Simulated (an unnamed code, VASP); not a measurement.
**TaN in VASP and in the unnamed code**

```
Ta N
1.0
     0.00000    2.04281    2.17900
     2.31519    0.00000    2.17900
     2.31519    2.04281    0.00000
Ta N
1 1
Direct
  0.50000 0.50000 0.50000
  0.00000 0.00000 0.00000
```

Change from the starting cell: strain +0.0625 x Voigt [1, -1, 0, 0, 0, 0], atoms carried along.

Alike in both runs: task single point; functional PBEsol; k mesh 18 × 18 × 18; occupations gaussian, width 0.15 eV; no spin polarisation.

|  | VASP | unnamed code |
| --- | --- | --- |
| version | VASP 6.6.1 | unnamed code |
| potentials or method | VASP PAW PBE potentials, release 64 (Ta_pv, N) | scalar-relativistic, plane waves, PAW |
| plane-wave cutoff (eV) | 520 | 420 |
| valence electrons in the cell | 16 | 18 |

VASP gave:

| Quantity | Value |
| --- | --- |
| gap on the k mesh at the Fermi level (eV) | none |
| pressure (GPa) | 18.1 |
| traceless stress, the component that is largest in VASP (GPa) | 45.60 |

Q: What did the unnamed code give for the same quantities?

A: gap on the k mesh at the Fermi level (eV): none; pressure (GPa): 16.9; traceless stress, the component that is largest in VASP (GPa): 45.05.

VASP's potentials were made for PBE, not for PBEsol. A gap of «none» marks a metal or a gap that the smearing closes. VASP's potentials hold 16 valence electrons a cell and the unnamed code's 18, so a difference there can come from the potentials and not from the codes.

Spin-orbit coupling is off throughout.

Cost of the runs:

- unnamed code: 12 s of wall time on 1 thread of an Intel Xeon Platinum 8488C (Sapphire Rapids), started by `dft run input.yaml --threads 1 --pin off --max-ram 2560MiB --backend cpu --events-out ev --progress --plain --runs-dir out`.

Each run was timed once on a host shared with other jobs, which can slow it. A time includes anything else that the run computed. The unnamed code was a development build. These times show the scale of the cost.
